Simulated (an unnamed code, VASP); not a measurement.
Two plane-wave programs on Ag

```xyz
2
Lattice="-1.6126 1.6126 1.6126 1.6126 -1.6126 1.6126 3.2251 3.2251 0.0000" Properties=species:S:1:pos:R:3 pbc="T T T"
Ag    0.0000    0.0000   -0.0750
Ag    1.6126    1.6126    1.6876
```

Change from the starting cell: mode 5 (115.9 1/cm) frozen in, largest displacement +0.075 Å.

Alike in both runs: task single point; functional PBEsol; k mesh 22 × 22 × 14; occupations gaussian, width 0.15 eV; no spin polarisation.

```csv
,VASP,unnamed code
version,VASP 6.6.1,unnamed code
potentials or method,"VASP PAW PBE potentials, release 64 (Ag)","scalar-relativistic, plane waves, PAW"
plane-wave cutoff (eV),520,420
valence electrons in the cell,22,38
```

```csv
,VASP,unnamed code,unnamed code less VASP
gap on the k mesh at the Fermi level (eV),none,none,-
pressure (GPa),0.2,0.5,+0.30
"traceless stress, the component that is largest in VASP (GPa)",0.64,0.66,+0.016
rms of the force components (eV/Å),0.228,0.230,+0.0022
```

VASP's potentials were made for PBE, not for PBEsol. Atom by atom the forces differ by 0.002 eV/Å (rms over components). A gap of «none» marks a metal or a gap that the smearing closes. VASP's potentials hold 22 valence electrons a cell and the unnamed code's 38, so a difference there can come from the potentials and not from the codes.

How long it took:

|  | VASP | unnamed code |
| --- | --- | --- |
| wall time | not given | 8.3 s |
| run on | 1 core | 2 threads |
| processor | Intel Xeon Platinum 8488C (Sapphire Rapids) | Intel Xeon 6975P-C (Granite Rapids) |
| launch command | `mpirun -np 1 vasp_std > vasp.out` | `dft run input.yaml --threads 2 --pin off --max-ram 5120MiB --backend cpu --events-out ev --progress --plain --runs-dir out` |

Each run was timed once on a shared host, so it is rough. A time includes anything else that the run computed. The unnamed code was a development build.
